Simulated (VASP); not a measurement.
Crystal: VN2.

```xyz
6
Lattice="-2.1920 2.1992 2.4807 2.1557 -2.2183 2.4658 2.1603 2.1866 -2.4972" Properties=species:S:1:pos:R:3 pbc="T T T"
V    -0.0818   -0.1203    1.2033
V    -0.0581   -0.0786    3.7104
N     2.6242    0.4463   -0.0065
N     1.5948    0.4979    2.5060
N    -0.5885    1.6545    2.4138
N     0.5059    1.6598   -0.0740
```

Base run:

| Quantity | Value |
| --- | --- |
| Program | VASP 6.6.1 |
| Functional | PBEsol |
| Potentials or basis | VASP PAW PBE potentials, release 64 (V_sv, N) |
| Cutoff | 520 eV |
| k mesh | 6 × 6 × 6 |
| Occupations | gaussian, width 0.1 eV |
| Spin | no spin polarisation |

Its results: pressure -14.1 GPa; largest force 2.895 eV/Å.

Problem. The run is repeated on the same cell with these changes: k mesh from 6 × 6 × 6 to 1 × 1 × 1. What comes out?

Solution. Pressure -15.2 GPa; largest force 3.239 eV/Å.

Caveats: some runs use coarse meshes; the PAW data sets were made with another functional, which shifts forces and pressure a little; the cell stands under tension (at least some runs); the run has no spin polarisation (at least some runs).

Of two timed runs behind this (PBEsol single point; inputs of 6 atoms), the shorter took 5.5 s of wall time and the longer 1.9 min, on one MPI rank of AMD EPYC 9R45 (Zen 5). Launch command of the longer: `mpirun -np 1 vasp_std > vasp.out`. The hosts were shared, so the times are rough.
